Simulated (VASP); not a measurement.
BaMnTl: single point with PBE

Crystal: BaMnTl.

```
CELL_PARAMETERS angstrom
4.71246 0.00000 0.00000
0.00000 4.71246 0.00000
0.00000 0.00000 8.24044
ATOMIC_POSITIONS crystal
Mn 0.00000 0.00000 0.00000
Mn 0.50000 0.50000 0.00000
Ba 0.00000 0.50000 0.16800
Ba 0.50000 0.00000 0.83200
Tl 0.00000 0.50000 0.68800
Tl 0.50000 0.00000 0.31200
```

```yaml
Program: VASP 6.6.1
Task: single point
Functional: PBE
Potentials_or_basis: VASP PAW PBE potentials, release 64 (Mn_pv, Ba_sv, Tl_d)
Cutoff: 520 eV
k_mesh: 7 × 7 × 4
Occupations: fermi-dirac, width 0.1 eV
Spin: no spin polarisation
Dipole_correction: no
k_mesh_for_the_DOS: 11 × 11 × 6
Occupations_for_the_DOS: tetrahedron
Further_INCAR_settings: ALGO = Normal; EDIFF = 1e-06
```

The valence electrons inside the program's atomic spheres are Mn 11.72; Ba 8.34; Tl 11.19.

Levels at points of the mesh, in eV from the Fermi level:
| k point | band 32 | band 33 | band 34 | band 35 | band 36 | band 37 | band 38 | band 39 | band 40 | band 41 |
| --- | --- | --- | --- | --- | --- | --- | --- | --- | --- | --- |
| (0.00, 0.00, 0.00) | -0.35 | -0.18 | -0.18 | -0.16 | -0.16 | 0.58 | 1.19 | 1.22 | 1.40 | 1.40 |
| (0.00, 0.00, 0.50) | -0.36 | -0.17 | -0.17 | -0.10 | -0.10 | 0.45 | 0.58 | 1.20 | 1.31 | 1.31 |

It took 12 min on 1 thread of Oxide Virtual Turin-like Processor, on a shared host, peak memory 0.66 GiB.

Caveat: spin-orbit coupling is left out, which moves the levels of the heavy elements; the run has no spin polarisation. Spin polarisation is off, so any magnetic state and its effect on volume and gap are missing.
